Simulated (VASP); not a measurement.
# Sb (Fm-3m) in VASP: notebook, part 2 of 2

VASP 6.6.1. The steps go on from the part before.

### 3 Elastic constants, PBEsol

INCAR

```
PREC     = Accurate       # precision mode
ENCUT    = 600            # plane-wave cutoff, eV
EDIFF    = 1E-8           # SCF threshold, eV
ISMEAR   = -1             # smearing method
SIGMA    = 0.05           # smearing width, eV
LREAL    = F              # projectors in reciprocal space
LASPH    = T              # aspherical terms in the spheres
NELM     = 60             # most SCF steps
ALGO     = Normal         # electronic algorithm
ISIF     = 3              # what is computed and relaxed
LWAVE    = F              # write WAVECAR
LCHARG   = F              # write CHGCAR
GGA      = PS             # functional
NBANDS   = 8              # bands
IBRION   = 6              # ionic algorithm
NFREE    = 2            
POTIM    = 0.015          # step
NSW      = 1              # ionic steps
```

KPOINTS

```
Automatic mesh
0
Gamma
  8 8 8
```

POSCAR

```
Sb
1.0
    0.0000000000      2.3712425216      2.3712425216
    2.3712425216      0.0000000000      2.3712425216
    2.3712425216      2.3712425216      0.0000000000
Sb
1
Direct
    0.0000000000      0.0000000000      0.0000000000
```

Potentials or basis: VASP PAW PBE potentials, release 64 (Sb).

Started as:

```console
$ cat potpaw_PBE.64/Sb/POTCAR > POTCAR
$ mpirun -np 1 vasp_std > vasp.out
```

OUTCAR:

```text
PREC = Accurate
   ENCUT = 600
   EDIFF = 1E-8
   ISMEAR = -1
   LREAL = F
   LASPH = T
   NELM = 60
   ISIF = 3
   GGA = PS
   IBRION = 6
   NFREE = 2
   POTIM = 0.015
   NSW = 1

 ion  position               nearest neighbor table
   1  0.000  0.000  0.000-

  LATTYP: Found a face centered cubic cell.
 ALAT       =     4.7424850432

  Lattice vectors:

 A1 = (   0.0000000000,   2.3712425216,   2.3712425216)
 A2 = (   2.3712425216,   0.0000000000,   2.3712425216)
 A3 = (   2.3712425216,   2.3712425216,   0.0000000000)

Analysis of symmetry for initial positions (statically):
=====================================================================
 Subroutine PRICEL returns:
 Original cell was already a primitive cell.

 Routine SETGRP: Setting up the symmetry group for a
 face centered cubic supercell.

 Subroutine GETGRP returns: Found 48 space group operations
[... 9 lines left out ...]

 Routine SETGRP: Setting up the symmetry group for a
 face centered cubic supercell.

 Subroutine GETGRP returns: Found 48 space group operations
[... 11 lines left out ...]
                                     Primitive cell

  volume of cell :      26.6660

  direct lattice vectors                    reciprocal lattice vectors
     0.000000000  2.371242522  2.371242522    -0.210859916  0.210859916  0.210859916
     2.371242522  0.000000000  2.371242522     0.210859916 -0.210859916  0.210859916
     2.371242522  2.371242522  0.000000000     0.210859916  0.210859916 -0.210859916

[... 585 lines left out ...]
      8      22.4510      0.00000

 [... further k-points ...]
[... 5 lines left out ...]
  --------------------------------------------------------------------------------------
  -------------------------------------------------------------------------------------
  Total       -0.0974249     -0.0974249     -0.0974249      0.0000000      0.0000000     -0.0000000
  in kB       -5.8535927     -5.8535927     -5.8535927      0.0000000      0.0000000     -0.0000000
  external PRESSURE =      -5.8535927 kB  Pullay stress =       0.0000000 kB
[... 16 lines left out ...]
  FREE ENERGIE OF THE ION-ELECTRON SYSTEM (eV)
  ---------------------------------------------------
  free  energy   TOTEN  =        -4.2887042334 eV

  energy  without entropy=       -4.2790703515  energy(sigma->0) =       -4.28388729

 INTERNAL STRAIN TENSORS FROM STRAINED CELLS
 ============================================

 INTERNAL STRAIN TENSOR FOR ION    1 for displacements in x,y,z  (eV/Angst):
          X           Y           Z          XY          YZ          ZX
  --------------------------------------------------------------------------------
  x    -0.00000     0.00000    -0.00000     0.00000     0.00000     0.00000
  y     0.00000     0.00000    -0.00000    -0.00000    -0.00000    -0.00000
  z    -0.00000    -0.00000     0.00000     0.00000    -0.00000     0.00000

 INTERNAL STRAIN TENSORS FROM DISPLACED ATOMS
 ============================================

 INTERNAL STRAIN TENSOR FOR ION    1 for displacements in x,y,z  (eV/Angst):
          X           Y           Z          XY          YZ          ZX
  --------------------------------------------------------------------------------
  x     0.00000     0.00000     0.00000     0.00000     0.00000     0.00000
  y     0.00000     0.00000     0.00000     0.00000     0.00000     0.00000
  z     0.00000     0.00000     0.00000     0.00000     0.00000     0.00000

 Eigenvectors and eigenvalues of the dynamical matrix
 ----------------------------------------------------

   1 f/i=    0.000000 THz     0.000000 2PiTHz    0.000000 cm-1     0.000000 meV
             X         Y         Z           dx          dy          dz
      0.000000  0.000000  0.000000    -0.741959   -0.670445    0.000000

   2 f/i=    0.000000 THz     0.000000 2PiTHz    0.000000 cm-1     0.000000 meV
             X         Y         Z           dx          dy          dz
      0.000000  0.000000  0.000000     0.000000    0.000000    1.000000

   3 f/i=    0.000000 THz     0.000000 2PiTHz    0.000000 cm-1     0.000000 meV
             X         Y         Z           dx          dy          dz
      0.000000  0.000000  0.000000     0.670445   -0.741959    0.000000

--------------------------------------------------------------------------------------------------------

 ELASTIC MODULI CONTR FROM IONIC RELAXATION (kBar)
 Direction    XX          YY          ZZ          XY          YZ          ZX
 --------------------------------------------------------------------------------
 XX           0.0000      0.0000      0.0000      0.0000      0.0000      0.0000
 YY           0.0000      0.0000      0.0000      0.0000      0.0000      0.0000
 ZZ           0.0000      0.0000      0.0000      0.0000      0.0000      0.0000
 XY           0.0000      0.0000      0.0000      0.0000      0.0000      0.0000
 YZ           0.0000      0.0000      0.0000      0.0000      0.0000      0.0000
 ZX           0.0000      0.0000      0.0000      0.0000      0.0000      0.0000
 --------------------------------------------------------------------------------

 TOTAL ELASTIC MODULI (kBar)
 Direction    XX          YY          ZZ          XY          YZ          ZX
 --------------------------------------------------------------------------------
 XX          -3.0745    996.6326    996.6326     -0.0000      0.0000      0.0000
 YY         996.6326     -3.0745    996.6326      0.0000     -0.0000     -0.0000
 ZZ         996.6326    996.6326     -3.0745      0.0000     -0.0000     -0.0000
 XY          -0.0000      0.0000      0.0000   -515.9686      0.0000      0.0000
 YZ           0.0000     -0.0000     -0.0000      0.0000   -515.9686      0.0000
 ZX           0.0000     -0.0000     -0.0000      0.0000      0.0000   -515.9686
 --------------------------------------------------------------------------------
```

OSZICAR:

```text
N       E                     dE             d eps       ncg     rms          rms(c)
DAV:   1     0.492386806240E+01    0.49239E+01   -0.19421E+03   464   0.477E+02
DAV:   2    -0.421195828323E+01   -0.91358E+01   -0.88082E+01   656   0.553E+01
DAV:   3    -0.429512514409E+01   -0.83167E-01   -0.83079E-01   536   0.618E+00
[... 148 lines left out ...]
DAV:   1    -0.428839094216E+01    0.31329E-03   -0.21225E-01   488   0.242E+00    0.284E-02
DAV:   2    -0.428870774752E+01   -0.31681E-03   -0.32221E-03   672   0.450E-01    0.168E-02
DAV:   3    -0.428870451113E+01    0.32364E-05   -0.11839E-05   640   0.223E-02    0.322E-03
DAV:   4    -0.428870424192E+01    0.26921E-06   -0.11919E-06   616   0.619E-03    0.609E-04
DAV:   5    -0.428870423344E+01    0.84818E-08   -0.88075E-08   656   0.166E-03
  15 F= -.42887042E+01 E0= -.42838873E+01  d E =-.963388E-02
```

stdout:

```text
POSCAR found type information on POSCAR Sb
 POSCAR found :  1 types and       1 ions
 scaLAPACK will be used
 -----------------------------------------------------------------------------
|                                                                             |
|                                                                             |
|     You enforced a specific xc type in the INCAR file but a different       |
|     I HOPE YOU KNOW WHAT YOU ARE DOING!                                     |
|                                                                             |
 -----------------------------------------------------------------------------

 LDA part: xc-table for (Slater+PW92), standard interpolation
 POSCAR, INCAR and KPOINTS ok, starting setup
 FFT: planning ... GRIDC
 FFT: planning ... GRID_SOFT
 FFT: planning ... GRID
 WAVECAR not read
 entering main loop
 Found     1 degrees of freedom:
 Adding 6 more for cell shape distortion
 Finite differences POTIM= 0.01500 DOF=   7
 bond charge predicted
 Finite differences progress:
 bond charge predicted
 Finite differences progress:
 bond charge predicted
 Finite differences progress:
 bond charge predicted
 Finite differences progress:
 bond charge predicted
 Finite differences progress:
 bond charge predicted
 Finite differences progress:
 bond charge predicted
 Finite differences progress:
 bond charge predicted
 Finite differences progress:
 bond charge predicted
 Finite differences progress:
 bond charge predicted
 Finite differences progress:
 bond charge predicted
 Finite differences progress:
 bond charge predicted
 Finite differences progress:
 bond charge predicted
 Finite differences progress:
 bond charge predicted
 Finite differences progress:
```

Run time: 6.4 min. Hardware: 1 thread of Intel Xeon 8259CL, shared host; peak memory 0.2 GiB.

What came out:

```yaml
Elastic_constants_C11_C12_C44: -1, 99, -52 GPa
Voigt_bulk_modulus: 66 GPa
```

Elastic tensor in Voigt notation (GPa, in the Cartesian axes of the cell as first typed):
```
 -1  99  99   0   0   0
 99  -1  99   0   0   0
 99  99  -1   0   0   0
  0   0   0 -52   0   0
  0   0   0   0 -52   0
  0   0   0   0   0 -52
```

Clamped-ion elastic tensor (GPa):
```
 -1  99  99   0   0   0
 99  -1  99   0   0   0
 99  99  -1   0   0   0
  0   0   0 -52   0   0
  0   0   0   0 -52   0
  0   0   0   0   0 -52
```

Note on the elastic constants: the cell is under a tension of 0.59 GPa (a pressure of −0.59 GPa), the mean of the first three numbers on OUTCAR's first "in kB" line. VASP's IBRION = 6 tables leave the pressure out of the nine constants of the upper-left block (C11, C12, …, C33). This is a convention, and it matters only for a stressed cell: the moduli and the test of stability need the slopes of stress against strain, which include it. So 0.59 GPa was taken from those nine, and the others, such as C44, are unchanged. That makes C11 −1 GPa in place of 0. The table in the OUTCAR excerpt is as VASP printed it.

Caveat: the elastic tensor has a negative eigenvalue, so either the cell is unstable as it stands or the mesh is too thin; the PAW data sets were made with another functional, which shifts forces and pressure a little; spin-orbit coupling is left out, which moves the levels of the heavy elements.

### 4 Density of states, PBEsol

POSCAR is that of step 3.

INCAR.step1

```
PREC = Accurate
ENCUT = 520
EDIFF = 1E-6
ISMEAR = -1
SIGMA = 0.05
LREAL = F
LASPH = T
NELM = 60
ALGO = Normal
ISIF = 2
LWAVE = F
LCHARG = T
GGA = PS
NBANDS = 8
```

KPOINTS.step1

```
Automatic mesh
0
Gamma
  8 8 8
```

INCAR.step2

```
PREC = Accurate
ENCUT = 520
EDIFF = 1E-6
ISMEAR = -5
SIGMA = 0.05
LREAL = F
LASPH = T
NELM = 60
ALGO = Normal
ISIF = 2
LWAVE = F
LCHARG = F
GGA = PS
LORBIT = 11
NBANDS = 8
NEDOS = 1001
ICHARG = 11
```

KPOINTS.step2

```
Automatic mesh
0
Gamma
  12 12 12
```

Started as:

```console
$ cat potpaw_PBE.64/Sb/POTCAR > POTCAR
$ cp INCAR.step1 INCAR
$ cp KPOINTS.step1 KPOINTS
$ mpirun -np 1 vasp_std > vasp.out
$ cp INCAR.step2 INCAR
$ cp KPOINTS.step2 KPOINTS
$ mpirun -np 1 vasp_std > vasp.out
```

It took 14 s on 1 thread of Intel Xeon 6975P-C, shared host; peak memory 0.15 GiB.

Results (log left out):

```
Valence electrons inside the program's atomic spheres : Sb 2.33
```

Levels at points of the mesh, in eV from the Fermi level:
```
           k point  band 1  band 2  band 3  band 4  band 5  band 6  band 7
(0.00, 0.00, 0.00)  -13.05    5.35    5.35    5.35    9.99    9.99    9.99
(0.50, 0.00, 0.00)   -9.24   -5.93    3.64    3.64    8.21    9.11    9.11
(0.50, 0.50, 0.00)   -7.59   -5.02    0.34    0.34    4.09    4.58   17.68
```

Caveat: the PAW data sets were made with another functional, which shifts forces and pressure a little; spin-orbit coupling is left out, which moves the levels of the heavy elements; tetrahedron occupations give inexact forces and stress in metals.

### 5 Elastic constants, PBEsol

INCAR

```
SYSTEM = Sb
ALGO     = Normal         ! electronic algorithm
EDIFF    = 1E-8           ! SCF threshold, eV
ENCUT    = 600            ! plane-wave cutoff, eV
GGA      = PS             ! functional
IBRION   = 6              ! ionic algorithm
ISIF     = 3              ! what is computed and relaxed
ISMEAR   = -1             ! smearing method
LASPH    = .True.         ! aspherical terms in the spheres
LCHARG   = .False.        ! write CHGCAR
LREAL    = .False.        ! projectors in reciprocal space
LWAVE    = .False.        ! write WAVECAR
NBANDS   = 8              ! bands
NELM     = 100            ! most SCF steps
NFREE    = 2            
NSW      = 1              ! ionic steps
POTIM    = 0.015          ! step
PREC     = Accurate       ! precision mode
SIGMA    = 0.05           ! smearing width, eV
```

KPOINTS

```
k-points
0
Gamma
  7 7 7
  0 0 0
```

POSCAR is that of step 4.

Started as:

```console
$ cat potpaw_PBE.64/Sb/POTCAR > POTCAR
$ mpirun -np 1 vasp_std > vasp.out
```

It took 2.3 min on 1 thread of Intel Xeon Platinum 8488C (Sapphire Rapids), shared host; peak memory 0.18 GiB.

It converged, with:

```yaml
Elastic_constants_C11_C12_C44: 8, 73, -59 GPa
Voigt_bulk_modulus: 51 GPa
```

Elastic tensor in Voigt notation (GPa, in the Cartesian axes of the cell as first typed):
```
  8  73  73   0   0   0
 73   8  73   0   0   0
 73  73   8   0   0   0
  0   0   0 -59   0   0
  0   0   0   0 -59   0
  0   0   0   0   0 -59
```

Clamped-ion elastic tensor (GPa):
```
  8  73  73   0   0   0
 73   8  73   0   0   0
 73  73   8   0   0   0
  0   0   0 -59   0   0
  0   0   0   0 -59   0
  0   0   0   0   0 -59
```

Note on the elastic constants: here the cell is under a tension of 1.8 GPa (a pressure of −1.8 GPa), so 1.8 GPa was taken from the nine constants of the upper-left block (C11, C12, …, C33). That makes C11 8 GPa in place of 10, and the Voigt bulk modulus 51 GPa in place of 53.

Caveat: the cell is under stress, which shifts elastic constants; the elastic tensor has a negative eigenvalue, so either the cell is unstable as it stands or the mesh is too thin; the PAW data sets were made with another functional, which shifts forces and pressure a little; spin-orbit coupling is left out, which moves the levels of the heavy elements.
